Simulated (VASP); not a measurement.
# SiC3 (R3m) in VASP: single point with r2SCAN

Aim: the single point of SiC3 with r2SCAN.

All numbers are computed with VASP 6.6.1; they aren't measurements. Logs are shortened: lines on timing, memory, paths and dates and some standing lists are left out, and cuts for length are marked.

### 1 The cell of the first run

The structure is trigonal, space group R3m (No. 160). The conventional cell has a = 2.773 Å, b = 2.773 Å, c = 13.724 Å, α = 90.00°, β = 90.00°, γ = 120.00°. Within 2.2 Å of C (site symmetry 3m) lie 3 C at 1.68 Å and 1 Si at 1.85 Å. Within 2.0 Å of C (site symmetry 3m) lie 1 C at 1.51 Å and 3 Si at 1.75 Å. Within 2.0 Å of C (site symmetry 3m) lie 4 C at 1.51 to 1.68 Å. Within 2.3 Å of Si (site symmetry 3m) lie 4 C at 1.75 to 1.85 Å.

### 2 Single point, r2SCAN (7.62 Å³/atom)

Input file POSCAR:

```
SiC3
1.0
    1.3865394441      0.8005189213      4.5747390596
   -1.3865394441      0.8005189213      4.5747390596
    0.0000000000     -1.6010378426      4.5747390595
C Si
3 1
Direct
    1.0082378925      0.0082378925      0.0082378925
    0.4889604675      0.4889604675      0.4889604675
    0.3791724032      0.3791724032      0.3791724032
    0.8736292368      0.8736292368      0.8736292368
```

Input file INCAR.step1:

```
PREC = Accurate
ENCUT = 1430
ISMEAR = 0
SIGMA = 0.01
LREAL = F
LASPH = T
NELM = 120
NBANDS = 16
GGA = PE
ALGO = Normal
EDIFF = 1E-5
LWAVE = T
LCHARG = F
GGA_COMPAT = F
```

Input file INCAR.step2:

```
PREC = Accurate
ENCUT = 1430
EDIFF = 1E-6
ISMEAR = 0
SIGMA = 0.01
LREAL = F
LASPH = T
NELM = 120
ALGO = Normal
ISIF = 2
LWAVE = F
LCHARG = F
METAGGA = R2SCAN
LMIXTAU = T
NBANDS = 16
ISTART = 1
GGA_COMPAT = F
```

Input file KPOINTS:

```
Automatic mesh
0
Gamma
  8 8 8
```

Potentials or basis: VASP PAW PBE potentials, release 64 (C_h, Si).

Command:

```bash
$ cat potpaw_PBE.64/C_h/POTCAR potpaw_PBE.64/Si/POTCAR > POTCAR
$ cp INCAR.step1 INCAR
$ mpirun -np 1 vasp_std > vasp.out
$ cp INCAR.step2 INCAR
$ mpirun -np 1 vasp_std > vasp.out
```

OUTCAR:

```text
PREC = Accurate
   ENCUT = 1430
   EDIFF = 1E-6
   ISMEAR = 0
   LREAL = F
   LASPH = T
   NELM = 120
   ISIF = 2
   METAGGA = R2SCAN
   ISTART = 1

 ion  position               nearest neighbor table
   1  0.008  0.008  0.008-   4 1.85
   2  0.489  0.489  0.489-   3 1.51   4 1.75   4 1.75   4 1.75
   3  0.379  0.379  0.379-   2 1.51
   4  0.874  0.874  0.874-   2 1.75   2 1.75   2 1.75   1 1.85

  LATTYP: Found a trigonal (rhomboedric) cell.
 ALAT       =     4.8468092222
 COS(alpha) =     0.8363249048

  Lattice vectors:

 A1 = (   1.3865394441,   0.8005189213,   4.5747390596)
 A2 = (  -1.3865394441,   0.8005189213,   4.5747390596)
 A3 = (   0.0000000000,  -1.6010378426,   4.5747390595)

Analysis of symmetry for initial positions (statically):
=====================================================================
 Subroutine PRICEL returns:
 Original cell was already a primitive cell.

 Routine SETGRP: Setting up the symmetry group for a
 trigonal (rhombohedral) supercell.

 Subroutine GETGRP returns: Found  6 space group operations
 (whereof  6 operations were pure point group operations)
 out of a pool of 12 trial point group operations.

The static configuration has the point symmetry C_3v.

Analysis of symmetry for dynamics (positions and initial velocities):
=====================================================================
 Subroutine PRICEL returns:
 Original cell was already a primitive cell.

 Routine SETGRP: Setting up the symmetry group for a
 trigonal (rhombohedral) supercell.

 Subroutine GETGRP returns: Found  6 space group operations
 (whereof  6 operations were pure point group operations)
 out of a pool of 12 trial point group operations.

The dynamic configuration has the point symmetry C_3v.

 Subroutine INISYM returns: Found  6 space group operations
 (whereof  6 operations are pure point group operations),
 and found     1 'primitive' translations

----------------------------------------------------------------------------------------

                                     Primitive cell

  volume of cell :      30.4664

  direct lattice vectors                    reciprocal lattice vectors
     1.386539444  0.800518921  4.574739060     0.360610008  0.208198285  0.072863901
    -1.386539444  0.800518921  4.574739060    -0.360610008  0.208198285  0.072863901
     0.000000000 -1.601037843  4.574739059     0.000000000 -0.416396570  0.072863901

  length of vectors
     4.846809222  4.846809222  4.846809222     0.422723612  0.422723612  0.422723612

  position of ions in fractional coordinates (direct lattice)
     0.008237892  0.008237892  0.008237892
     0.488960468  0.488960468  0.488960468
     0.379172403  0.379172403  0.379172403
     0.873629237  0.873629237  0.873629237

  ion indices of the primitive-cell ions
   primitive index   ion index
                 1           1
                 2           2
                 3           3
                 4           4

----------------------------------------------------------------------------------------

 KPOINTS: Automatic mesh

Automatic generation of k-mesh.
 Grid dimensions read from file:
 generate k-points for:    8    8    8

 Generating k-lattice:

  Cartesian coordinates                     Fractional coordinates (reciprocal lattice)
     0.045076251  0.026024786  0.009107988     0.125000000  0.000000000  0.000000000
    -0.045076251  0.026024786  0.009107988     0.000000000  0.125000000  0.000000000
     0.000000000 -0.052049571  0.009107988     0.000000000  0.000000000  0.125000000

  Length of vectors
     0.052840451  0.052840451  0.052840451

  Shift w.r.t. Gamma in fractional coordinates (k-lattice)
     0.000000000  0.000000000  0.000000000

 Subroutine IBZKPT returns following result:
 ===========================================

 Found     65 irreducible k-points:

 Following reciprocal coordinates:
            Coordinates               Weight
  0.000000  0.000000  0.000000      1.000000
  0.125000  0.000000 -0.000000      6.000000
  0.250000  0.000000 -0.000000      6.000000
  0.375000  0.000000 -0.000000      6.000000
  0.500000  0.000000 -0.000000      3.000000
  0.125000  0.125000 -0.000000      6.000000
[... 16 lines left out ...]
  0.250000  0.125000  0.125000      6.000000
  0.375000  0.125000  0.125000      6.000000
 [... further k-points ...]
   k-points           NKPTS =     65   k-points in BZ     NKDIM =     65   number of bands    NBANDS=     16
   number of dos      NEDOS =    301   number of ions     NIONS =      4
   total plane-waves  NPLWV = 216000
   dimension x,y,z NGX =    60 NGY =   60 NGZ =   60
   dimension x,y,z NGXF=   120 NGYF=  120 NGZF=  120
   ions per type =               3   1
   NGX,Y,Z   is equivalent  to a cutoff of  20.58, 20.58, 20.58 a.u.
   NGXF,Y,Z  is equivalent  to a cutoff of  41.16, 41.16, 41.16 a.u.
 SYSTEM =  unknown system
   PREC   = accura    normal or accurate (medium, high low for compatibility)
   ISTART =      1    job   : 0-new  1-cont  2-samecut
   ICHARG =      0    charge: 1-file 2-atom 10-const
   ISPIN  =      1    spin polarized calculation?
   LNONCOLLINEAR =      F non collinear calculations
   LSORBIT =      F    spin-orbit coupling
   LASPH  =      T    aspherical Exc in radial PAW
   ENCUT  = 1430.0 eV 105.10 Ry   10.25 a.u.  14.94 14.94 14.94*2*pi/ulx,y,z
   NELM   =    120;   NELMIN=  2; NELMDL=  0     # of ELM steps
   EDIFF  = 0.1E-05   stopping-criterion for ELM
   LREAL  =      F    real-space projection
   EDIFFG = 0.1E-04   stopping-criterion for IOM
   NSW    =      0    number of steps for IOM
   IBRION =     -1    ionic relax: 0-MD 1-quasi-New 2-CG
   NFREE  =      0    steps in history (QN), initial steepest desc. (CG)
   ISIF   =      2    stress and relaxation
   ISYM   =      2    0-nonsym 1-usesym 2-fastsym
   POTIM  = 0.5000    time-step for ionic-motion
   TEBEG  =    0.0;   TEEND  =   0.0 temperature during run
   PSTRESS=    0.0 pullay stress
   NELECT =      16.0000    total number of electrons
   NUPDOWN=      -1.0000    fix difference up-down
   EMIN   =  10.00;   EMAX   =-10.00  energy-range for DOS
   EFERMI =   0.00;   METHOD = LEGACY
   ISMEAR =     0;   SIGMA  =   0.01  broadening in eV -4-tet -1-fermi 0-gaus
   EFERMI_NEDOS =   21; number of points for ismear=-14 and -15
   IALGO  =     38    algorithm
   IMIX   =      4    mixing-type and parameters
     AMIX     =   0.40;   BMIX     =  1.00
     AMIX_MAG =   1.60;   BMIX_MAG =  1.00
  volume/ion in A,a.u.               =       7.62        51.40
  Fermi-wavevector in a.u.,A,eV,Ry     =   1.320812  2.495973 23.735969  1.744544
  Thomas-Fermi vector in A             =   2.450611
   LORBIT       =      0    0 simple, 1 ext, 2 COOP (PROOUT), +10 PAW based schemes
   METAGGA = R2SCAN    functional components
   LHFCALC =     F    Hartree Fock is set to
   AEXX    =    0.0000 exact exchange contribution
   IVDW    =     0    specifies the selected vdW correction
   LEPSILON=     F    determine dielectric tensor
   LRPA    =     F    only Hartree local field effects (RPA)
 non-spin polarized calculation
 Gauss-broadening in eV      SIGMA  =   0.01
  energy-cutoff  :     1430.00
  volume of cell :       30.47
 maximum number of plane-waves:      3790
   NGX = 29   NGY = 29   NGZ = 29

 number of electron      16.0000000 magnetization

 Free energy of the ion-electron system (eV)
  ---------------------------------------------------
  ext. energy  EPLUGINS =         0.00000000
  ---------------------------------------------------
  free energy    TOTEN  =       -36.64481029 eV

  energy without entropy =      -36.64481029  energy(sigma->0) =      -36.64481029

 E-fermi :  10.6669     XC(G=0): -13.0626

 val. band max:       10.5552782217   @ k =   0.0000   0.0000   0.0000
 cond. band min:      12.4552358531   @ k =   0.5000   0.5000  -0.0000
 fundamental gap:      1.8999576314
 Fermi energy:        10.6668839840

 k-point     1 :       0.0000    0.0000    0.0000
  band No.  band energies     occupation
      1      -9.5899      2.00000
      2      -4.4134      2.00000
      3      -1.7310      2.00000
      4       7.4817      2.00000
      5       7.4817      2.00000
      6       9.5416      2.00000
[... 8 lines left out ...]
     15      20.2336      0.00000
     16      25.1954      0.00000

 k-point     2 :       0.1250    0.0000   -0.0000
  band No.  band energies     occupation
      1      -9.2486      2.00000
      2      -4.1787      2.00000
      3      -1.3574      2.00000
      4       5.9276      2.00000
      5       7.0197      2.00000
      6       8.8688      2.00000
[... 8 lines left out ...]
     15      21.3598      0.00000
     16      25.5790      0.00000

 k-point     3 :       0.2500    0.0000   -0.0000
  band No.  band energies     occupation
      1      -8.2451      2.00000
      2      -3.4991      2.00000
      3      -0.3948      2.00000
      4       3.1245      2.00000
      5       6.1167      2.00000
      6       6.2041      2.00000
[... 8 lines left out ...]
     15      22.7866      0.00000
     16      24.4325      0.00000

 k-point     4 :       0.3750    0.0000   -0.0000
  band No.  band energies     occupation
      1      -6.6764      2.00000
      2      -2.7811      2.00000
      3      -0.2918      2.00000
      4       2.1124      2.00000
      5       3.5249      2.00000
      6       5.3959      2.00000
[... 8 lines left out ...]
     15      23.2579      0.00000
     16      24.4557      0.00000

 k-point     5 :       0.5000    0.0000   -0.0000
  band No.  band energies     occupation
      1      -5.3154      2.00000
      2      -3.4226      2.00000
      3      -0.2614      2.00000
      4       1.8098      2.00000
      5       3.4205      2.00000
      6       5.1085      2.00000
[... 8 lines left out ...]
     15      23.1190      0.00000
     16      24.8731      0.00000

 k-point     6 :       0.1250    0.1250   -0.0000
  band No.  band energies     occupation
      1      -9.2227      2.00000
      2      -4.3648      2.00000
      3      -1.1241      2.00000
      4       6.0184      2.00000
      5       6.9317      2.00000
      6       8.5732      2.00000
[... 8 lines left out ...]
     15      21.4122      0.00000
     16      25.3235      0.00000
[... 267 lines left out ...]
 k-point    21 :       0.5000    0.5000   -0.0000
  band No.  band energies     occupation
      1      -5.2870      2.00000
      2      -2.4171      2.00000
      3      -1.6313      2.00000
      4       0.2022      2.00000
      5       4.6588      2.00000
      6       4.7703      2.00000
[... 8 lines left out ...]
     15      25.7709      0.00000
     16      26.4035      0.00000

 k-point    22 :       0.1250    0.1250    0.1250
  band No.  band energies     occupation
      1      -9.5109      2.00000
      2      -4.9422      2.00000
      3      -1.0465      2.00000
      4       7.4934      2.00000
      5       7.4934      2.00000
      6       9.0180      2.00000
[... 8 lines left out ...]
     15      20.3623      0.00000
     16      25.2727      0.00000

 k-point    23 :       0.2500    0.1250    0.1250
  band No.  band energies     occupation
      1      -9.1200      2.00000
      2      -4.9237      2.00000
      3      -0.3623      2.00000
      4       5.8586      2.00000
      5       7.0965      2.00000
      6       8.4319      2.00000
[... 8 lines left out ...]
     15      21.3522      0.00000
     16      24.7308      0.00000

 k-point    24 :       0.3750    0.1250    0.1250
  band No.  band energies     occupation
      1      -8.0753      2.00000
      2      -4.3161      2.00000
      3       0.6627      2.00000
      4       3.0940      2.00000
      5       6.1646      2.00000
      6       6.5784      2.00000
[... 8 lines left out ...]
     15      22.6679      0.00000
     16      23.9826      0.00000

 [... further k-points ...]

------------------------ aborting loop because EDIFF is reached ----------------------------------------

  FORCE on cell =-STRESS in cart. coord.  units (eV):
  Direction    XX          YY          ZZ          XY          YZ          ZX
  --------------------------------------------------------------------------------------
  -------------------------------------------------------------------------------------
  Total        3.5510498      3.5510498      4.0898261      0.0000000      0.0000000      0.0000000
  in kB      186.7436926    186.7436926    215.0770253      0.0000000      0.0000000      0.0000000
  external PRESSURE =     196.1881369 kB  Pullay stress =       0.0000000 kB

 VOLUME and BASIS-vectors are now :
 -----------------------------------------------------------------------------
  energy-cutoff  :     1430.00
  volume of cell :       30.47
      direct lattice vectors                 reciprocal lattice vectors
     1.386539444  0.800518921  4.574739060     0.360610008  0.208198285  0.072863901
    -1.386539444  0.800518921  4.574739060    -0.360610008  0.208198285  0.072863901
     0.000000000 -1.601037843  4.574739059     0.000000000 -0.416396570  0.072863901

 POSITION                                       TOTAL-FORCE (eV/Angst)
 -----------------------------------------------------------------------------------
      0.00000      0.00000      0.11306         0.000000     -0.000000      0.148442
      0.00000      0.00000      6.71060         0.000000      0.000000     -0.121265
      0.00000      0.00000      5.20384         0.000000      0.000000     -0.399504
      0.00000      0.00000     11.98988         0.000000      0.000000      0.372327
 -----------------------------------------------------------------------------------
    total drift:                                0.000000      0.000000      0.000139

  FREE ENERGIE OF THE ION-ELECTRON SYSTEM (eV)
  ---------------------------------------------------
  free  energy   TOTEN  =       -36.6448102885 eV

  energy  without entropy=      -36.6448102885  energy(sigma->0) =      -36.64481029
```

Wall time 17 min (1 thread of Intel Xeon Platinum 8375C at 2.90GHz (Ice Lake), shared host); peak memory 0.6 GiB.

What came out:

```
Free energy            : -36.6448 eV
Pressure               : 19.6 GPa
Largest force          : 0.400 eV/Å
Band gap on the k mesh : 1.90 eV (least direct gap 3.65 eV)
```

Forces in eV/Å, atoms in the order of the input:
```
C    0.000  0.000  0.148
C    0.000  0.000 -0.121
C    0.000  0.000 -0.400
Si   0.000  0.000  0.372
```

Levels at points of the mesh, in eV from the valence-band top:
| k point | band 5 | band 6 | band 7 | band 8 | band 9 | band 10 | band 11 | band 12 |
| --- | --- | --- | --- | --- | --- | --- | --- | --- |
| (0.00, 0.00, 0.00) | -3.07 | -1.01 | 0.00 | 0.00 | 4.76 | 5.27 | 5.27 | 5.53 |
| (0.50, 0.00, 0.00) | -7.13 | -5.45 | -5.42 | -2.66 | 3.69 | 4.67 | 6.96 | 9.93 |
| (0.50, 0.50, 0.00) | -5.90 | -5.79 | -2.56 | -1.75 | 1.90 | 3.08 | 7.16 | 7.41 |
| (0.50, 0.50, 0.50) | -2.99 | -2.99 | -0.37 | -0.37 | 4.79 | 5.92 | 5.92 | 6.35 |

Caveat: the cell stands under pressure; the PAW data sets were made with another functional, which shifts forces and pressure a little.
